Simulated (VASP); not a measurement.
# CsSm3 (Fm-3m) in VASP: relaxation of cell and atoms with PBE

Aim: the relaxation of cell and atoms of CsSm3 with PBE.

All numbers are computed with VASP 6.6.1; they aren't measurements. Logs are shortened: lines on timing, memory, paths and dates and some standing lists are left out, and cuts for length are marked.

## Step 1: The cell of the first run

Symmetry: Fm-3m, No. 225, cubic system. The conventional cell has a = 8.829 Å, b = 8.829 Å, c = 8.829 Å, α = 90.00°, β = 90.00°, γ = 90.00°. Cs (site symmetry m-3m) has 14 Sm at 3.82 to 4.41 Å within 5.0 Å. Sm (site symmetry m-3m) has 8 Sm at 3.82 Å and 6 Cs at 4.41 Å within 5.0 Å. Within 5.0 Å of Sm (site symmetry -43m) lie 4 Cs at 3.82 Å and 10 Sm at 3.82 to 4.41 Å.

The cell was generated, and may not be a known phase.

## Step 2: Relaxation of cell and atoms, PBE

INCAR reads:

```
SYSTEM = CsSm3
PREC = Accurate ; ENCUT = 500
EDIFF = 1E-7 ; ISMEAR = 0
SIGMA = 0.1 ; LREAL = .False.
LASPH = .True. ; NELM = 200
ALGO = Normal ; ISIF = 3
LWAVE = .False. ; LCHARG = .False.
GGA = PE ; IBRION = 2
NSW = 100 ; EDIFFG = -0.01
GGA_COMPAT = .False. ; NELMIN = 4
LMAXMIX = 6
```

KPOINTS reads:

```
Automatic mesh
0
Gamma
  10 10 10
  0 0 0
```

POSCAR reads:

```
CsSm3
1.0
    0.0000000000      4.4143416400      4.4143416400
    4.4143416400      0.0000000000      4.4143416400
    4.4143416400      4.4143416400      0.0000000000
Cs Sm
1 3
Direct
    0.0000000000      0.0000000000      0.0000000000
    0.5000000000      0.5000000000      0.5000000000
    0.2500000000      0.2500000000      0.2500000000
    0.7500000000      0.7500000000      0.7500000000
```

Potentials or basis: VASP PAW PBE potentials, release 64 (Cs_sv, Sm_3), 4f in core.

Started as:

```console
$ cat potpaw_PBE.64/Cs_sv/POTCAR potpaw_PBE.64/Sm_3/POTCAR > POTCAR
$ mpirun -np 1 vasp_std > vasp.out
```

OUTCAR:

```text
SYSTEM = CsSm3
   PREC = Accurate
   ENCUT = 500
   EDIFF = 1E-7
   ISMEAR = 0
   LREAL = .False.
   LASPH = .True.
   NELM = 200
   ISIF = 3
   GGA = PE
   IBRION = 2
   NSW = 100
   EDIFFG = -0.01
   NELMIN = 4

 ion  position               nearest neighbor table
   1  0.000  0.000  0.000-
   2  0.500  0.500  0.500-
   3  0.250  0.250  0.250-
   4  0.750  0.750  0.750-

  LATTYP: Found a face centered cubic cell.
 ALAT       =     8.8286832800

  Lattice vectors:

 A1 = (   0.0000000000,   4.4143416400,   4.4143416400)
 A2 = (   4.4143416400,   0.0000000000,   4.4143416400)
 A3 = (   4.4143416400,   4.4143416400,   0.0000000000)

Analysis of symmetry for initial positions (statically):
=====================================================================
 Subroutine PRICEL returns:
 Original cell was already a primitive cell.

 Routine SETGRP: Setting up the symmetry group for a
 face centered cubic supercell.

 Subroutine GETGRP returns: Found 48 space group operations
 (whereof 48 operations were pure point group operations)
 out of a pool of 48 trial point group operations.

The static configuration has the point symmetry O_h .

Analysis of symmetry for dynamics (positions and initial velocities):
=====================================================================
 Subroutine PRICEL returns:
 Original cell was already a primitive cell.

 Routine SETGRP: Setting up the symmetry group for a
 face centered cubic supercell.

 Subroutine GETGRP returns: Found 48 space group operations
 (whereof 48 operations were pure point group operations)
 out of a pool of 48 trial point group operations.

The dynamic configuration has the point symmetry O_h .

 Subroutine INISYM returns: Found 48 space group operations
 (whereof 48 operations are pure point group operations),
 and found     1 'primitive' translations

----------------------------------------------------------------------------------------

                                     Primitive cell

  volume of cell :     172.0394

  direct lattice vectors                    reciprocal lattice vectors
     0.000000000  4.414341640  4.414341640    -0.113267173  0.113267173  0.113267173
     4.414341640  0.000000000  4.414341640     0.113267173 -0.113267173  0.113267173
     4.414341640  4.414341640  0.000000000     0.113267173  0.113267173 -0.113267173

  length of vectors
     6.242821816  6.242821816  6.242821816     0.196184499  0.196184499  0.196184499

  position of ions in fractional coordinates (direct lattice)
     0.000000000  0.000000000  0.000000000
     0.500000000  0.500000000  0.500000000
     0.250000000  0.250000000  0.250000000
     0.750000000  0.750000000  0.750000000

  ion indices of the primitive-cell ions
   primitive index   ion index
                 1           1
                 2           2
                 3           3
                 4           4

----------------------------------------------------------------------------------------

 KPOINTS: Automatic mesh

Automatic generation of k-mesh.
 Grid dimensions read from file:
 generate k-points for:   10   10   10

 Generating k-lattice:

  Cartesian coordinates                     Fractional coordinates (reciprocal lattice)
    -0.011326717  0.011326717  0.011326717     0.100000000  0.000000000  0.000000000
     0.011326717 -0.011326717  0.011326717     0.000000000  0.100000000  0.000000000
     0.011326717  0.011326717 -0.011326717     0.000000000  0.000000000  0.100000000

  Length of vectors
     0.019618450  0.019618450  0.019618450

  Shift w.r.t. Gamma in fractional coordinates (k-lattice)
     0.000000000  0.000000000  0.000000000

 Subroutine IBZKPT returns following result:
 ===========================================

 Found     47 irreducible k-points:

 Following reciprocal coordinates:
            Coordinates               Weight
  0.000000  0.000000  0.000000      1.000000
  0.100000  0.000000  0.000000      8.000000
  0.200000  0.000000  0.000000      8.000000
  0.300000  0.000000  0.000000      8.000000
  0.400000  0.000000  0.000000      8.000000
  0.500000  0.000000  0.000000      4.000000
[... 16 lines left out ...]
  0.300000  0.300000  0.000000      6.000000
  0.400000  0.300000  0.000000     24.000000
 [... further k-points ...]
   k-points           NKPTS =     47   k-points in BZ     NKDIM =     47   number of bands    NBANDS=     25
   number of dos      NEDOS =    301   number of ions     NIONS =      4
   total plane-waves  NPLWV = 110592
   dimension x,y,z NGX =    48 NGY =   48 NGZ =   48
   dimension x,y,z NGXF=    96 NGYF=   96 NGZF=   96
   ions per type =               1   3
   NGX,Y,Z   is equivalent  to a cutoff of  12.78, 12.78, 12.78 a.u.
   NGXF,Y,Z  is equivalent  to a cutoff of  25.56, 25.56, 25.56 a.u.
 SYSTEM =  CsSm3
   PREC   = accura    normal or accurate (medium, high low for compatibility)
   ISTART =      0    job   : 0-new  1-cont  2-samecut
   ICHARG =      2    charge: 1-file 2-atom 10-const
   ISPIN  =      1    spin polarized calculation?
   LNONCOLLINEAR =      F non collinear calculations
   LSORBIT =      F    spin-orbit coupling
   LASPH  =      T    aspherical Exc in radial PAW
   ENCUT  =  500.0 eV  36.75 Ry    6.06 a.u.  11.38 11.38 11.38*2*pi/ulx,y,z
   NELM   =    200;   NELMIN=  4; NELMDL= -5     # of ELM steps
   EDIFF  = 0.1E-06   stopping-criterion for ELM
   LREAL  =      F    real-space projection
   EDIFFG = -.1E-01   stopping-criterion for IOM
   NSW    =    100    number of steps for IOM
   IBRION =      2    ionic relax: 0-MD 1-quasi-New 2-CG
   NFREE  =      1    steps in history (QN), initial steepest desc. (CG)
   ISIF   =      3    stress and relaxation
   ISYM   =      2    0-nonsym 1-usesym 2-fastsym
   POTIM  = 0.5000    time-step for ionic-motion
   TEBEG  =    0.0;   TEEND  =   0.0 temperature during run
   PSTRESS=    0.0 pullay stress
   NELECT =      42.0000    total number of electrons
   NUPDOWN=      -1.0000    fix difference up-down
   EMIN   =  10.00;   EMAX   =-10.00  energy-range for DOS
   EFERMI =   0.00;   METHOD = LEGACY
   ISMEAR =     0;   SIGMA  =   0.10  broadening in eV -4-tet -1-fermi 0-gaus
   EFERMI_NEDOS =   21; number of points for ismear=-14 and -15
   IALGO  =     38    algorithm
   IMIX   =      4    mixing-type and parameters
     AMIX     =   0.40;   BMIX     =  1.00
     AMIX_MAG =   1.60;   BMIX_MAG =  1.00
  volume/ion in A,a.u.               =      43.01       290.24
  Fermi-wavevector in a.u.,A,eV,Ry     =   1.023172  1.933515 14.243680  1.046881
  Thomas-Fermi vector in A             =   2.156891
   LORBIT       =      0    0 simple, 1 ext, 2 COOP (PROOUT), +10 PAW based schemes
   GGA     = PE    functional components
   LHFCALC =     F    Hartree Fock is set to
   AEXX    =    0.0000 exact exchange contribution
   IVDW    =     0    specifies the selected vdW correction
   LEPSILON=     F    determine dielectric tensor
   LRPA    =     F    only Hartree local field effects (RPA)
 conjugate gradient relaxation of ions
 non-spin polarized calculation
 Gauss-broadening in eV      SIGMA  =   0.10
  energy-cutoff  :      500.00
  volume of cell :      172.04
 maximum number of plane-waves:      4398
 NGX is ok and might be reduce to    48

--------------------------------------- Ionic step        1  -------------------------------------------

 number of electron      42.0000003 magnetization

 Free energy of the ion-electron system (eV)
  ---------------------------------------------------
  ext. energy  EPLUGINS =         0.00000000
  ---------------------------------------------------
  free energy    TOTEN  =       -12.16441857 eV

  energy without entropy =      -12.12273872  energy(sigma->0) =      -12.14357865

------------------------ aborting loop because EDIFF is reached ----------------------------------------

  FORCE on cell =-STRESS in cart. coord.  units (eV):
  Direction    XX          YY          ZZ          XY          YZ          ZX
  --------------------------------------------------------------------------------------
  -------------------------------------------------------------------------------------
  Total       -1.7418663     -1.7418663     -1.7418663     -0.0000000     -0.0000000     -0.0000000
  in kB      -16.2217456    -16.2217456    -16.2217456     -0.0000000     -0.0000000     -0.0000000
  external PRESSURE =     -16.2217456 kB  Pullay stress =       0.0000000 kB

 VOLUME and BASIS-vectors are now :
 -----------------------------------------------------------------------------
  energy-cutoff  :      500.00
  volume of cell :      172.04
      direct lattice vectors                 reciprocal lattice vectors
     0.000000000  4.414341640  4.414341640    -0.113267173  0.113267173  0.113267173
     4.414341640  0.000000000  4.414341640     0.113267173 -0.113267173  0.113267173
     4.414341640  4.414341640  0.000000000     0.113267173  0.113267173 -0.113267173
[... 39 lines left out ...]
 POSITION                                       TOTAL-FORCE (eV/Angst)
 -----------------------------------------------------------------------------------
      8.64321      8.64321      8.64321         0.000000     -0.000000      0.000000
      4.32160      4.32160      4.32160         0.000000     -0.000000      0.000000
      2.16080      2.16080      2.16080        -0.000000     -0.000000      0.000000
      6.48241      6.48241      6.48241        -0.000000      0.000000     -0.000000
 -----------------------------------------------------------------------------------
    total drift:                               -0.000000      0.000000     -0.000000

  FREE ENERGIE OF THE ION-ELECTRON SYSTEM (eV)
  ---------------------------------------------------
  free  energy   TOTEN  =       -12.2349712387 eV

  energy  without entropy=      -12.1955700855  energy(sigma->0) =      -12.21527066

--------------------------------------- Ionic step        3  -------------------------------------------

 number of electron      42.0000000 magnetization

 Free energy of the ion-electron system (eV)
  ---------------------------------------------------
  ext. energy  EPLUGINS =         0.00000000
  ---------------------------------------------------
  free energy    TOTEN  =       -12.23973164 eV

  energy without entropy =      -12.20070713  energy(sigma->0) =      -12.22021938

 E-fermi :   2.8019     XC(G=0):  -9.1047

 val. band max:        2.7960503736   @ k =  -0.3000   0.3000   0.1000
 cond. band min:       2.8059149638   @ k =  -0.2000   0.3000   0.1000
 fundamental gap:      0.0098645902
 Fermi energy:         2.8019339346

 k-point     1 :       0.0000    0.0000    0.0000
  band No.  band energies     occupation
      1     -38.9664      2.00000
      2     -38.9542      2.00000
      3     -38.6338      2.00000
      4     -19.5112      2.00000
      5     -18.3711      2.00000
      6     -18.3711      2.00000
[... 17 lines left out ...]
     24       3.3466      0.00000
     25       3.3466      0.00000
[... 621 lines left out ...]
      3     -38.6362      2.00000
      4     -19.5404      2.00000
      5     -18.4469      2.00000
      6     -18.4416      2.00000
[... 17 lines left out ...]
     24       3.8173      0.00000
     25       3.8415      0.00000

 [... further k-points ...]

------------------------ aborting loop because EDIFF is reached ----------------------------------------

  FORCE on cell =-STRESS in cart. coord.  units (eV):
  Direction    XX          YY          ZZ          XY          YZ          ZX
  --------------------------------------------------------------------------------------
  -------------------------------------------------------------------------------------
  Total       -0.0226043     -0.0226043     -0.0226043     -0.0000000     -0.0000000     -0.0000000
  in kB       -0.2288782     -0.2288782     -0.2288782     -0.0000000     -0.0000000     -0.0000000
  external PRESSURE =      -0.2288782 kB  Pullay stress =       0.0000000 kB

 VOLUME and BASIS-vectors are now :
 -----------------------------------------------------------------------------
  energy-cutoff  :      500.00
  volume of cell :      158.23
      direct lattice vectors                 reciprocal lattice vectors
    -0.000000000  4.292951707  4.292951707    -0.116469980  0.116469980  0.116469980
     4.292951707  0.000000000  4.292951707     0.116469980 -0.116469980  0.116469980
     4.292951707  4.292951707  0.000000000     0.116469980  0.116469980 -0.116469980

 POSITION                                       TOTAL-FORCE (eV/Angst)
 -----------------------------------------------------------------------------------
      0.00000      0.00000      0.00000        -0.000000     -0.000000     -0.000000
      4.29295      4.29295      4.29295        -0.000000     -0.000000     -0.000000
      2.14648      2.14648      2.14648         0.000000      0.000000     -0.000000
      6.43943      6.43943      6.43943         0.000000     -0.000000      0.000000
 -----------------------------------------------------------------------------------
    total drift:                               -0.000000     -0.000000     -0.000000

  FREE ENERGIE OF THE ION-ELECTRON SYSTEM (eV)
  ---------------------------------------------------
  free  energy   TOTEN  =       -12.2397316438 eV

  energy  without entropy=      -12.2007071252  energy(sigma->0) =      -12.22021938

 reached required accuracy - stopping structural energy minimisation
```

It took 4.4 min on 1 thread of Intel Xeon 6975P-C (Granite Rapids), shared host; peak memory 0.43 GiB.

Results:

```yaml
Free_energy: -12.2397 eV
Relaxed_volume: 39.56 Å³/atom
Relaxed_cell: a = 6.071 Å, b = 6.071 Å, c = 6.071 Å, α = 60.00°, β = 60.00°, γ = 60.00°
Space_group_after_relaxing_to_0.1_Å: Fm-3m (No. 225)
Energy_gained_by_relaxing: 18.8 meV/atom
Ionic_steps: 3
Pressure_after_relaxing: 0.0 GPa
Band_gap_on_the_k_mesh: zero (bands 21 and 22 overlap by 0.29 eV)
```

Step by step:
```tsv
step	energy change (eV)	largest force (eV/Å)	pressure (GPa)	volume (Å³)
1	0.0000	0.0000	-1.62	172.04
2	-0.0706	0.0000	-0.45	161.42
3	-0.0753	0.0000	-0.02	158.23
```

Final structure:
```cif
data_structure
_symmetry_space_group_name_H-M 'P 1'
_symmetry_Int_Tables_number 1
_cell_length_a 6.0712
_cell_length_b 6.0712
_cell_length_c 6.0712
_cell_angle_alpha 60.000
_cell_angle_beta 60.000
_cell_angle_gamma 60.000
_cell_volume 158.23
loop_
_atom_site_label
_atom_site_type_symbol
_atom_site_fract_x
_atom_site_fract_y
_atom_site_fract_z
_atom_site_occupancy
Cs1 Cs 0.00000 0.00000 0.00000 1
Sm1 Sm 0.50000 0.50000 0.50000 1
Sm2 Sm 0.25000 0.25000 0.25000 1
Sm3 Sm 0.75000 0.75000 0.75000 1
```

Levels at points of the mesh, in eV from the Fermi level:
```tsv
k point	band 18	band 19	band 20	band 21	band 22	band 23	band 24	band 25
(0.00, 0.00, 0.00)	-1.31	-1.31	0.17	0.17	0.17	0.54	0.54	0.54
(0.50, 0.00, 0.00)	-1.43	-0.21	-0.15	-0.15	-0.07	-0.07	0.53	0.53
(0.50, 0.50, 0.00)	-1.78	-0.98	-0.62	0.02	0.12	0.12	0.81	1.23
```

Caveat: spin-orbit coupling is left out, which moves the levels of the heavy elements; the 4f electrons are frozen in the core, so they carry no moment and show no levels. Spin polarisation is off, so any magnetic state and its effect on volume and gap are missing.
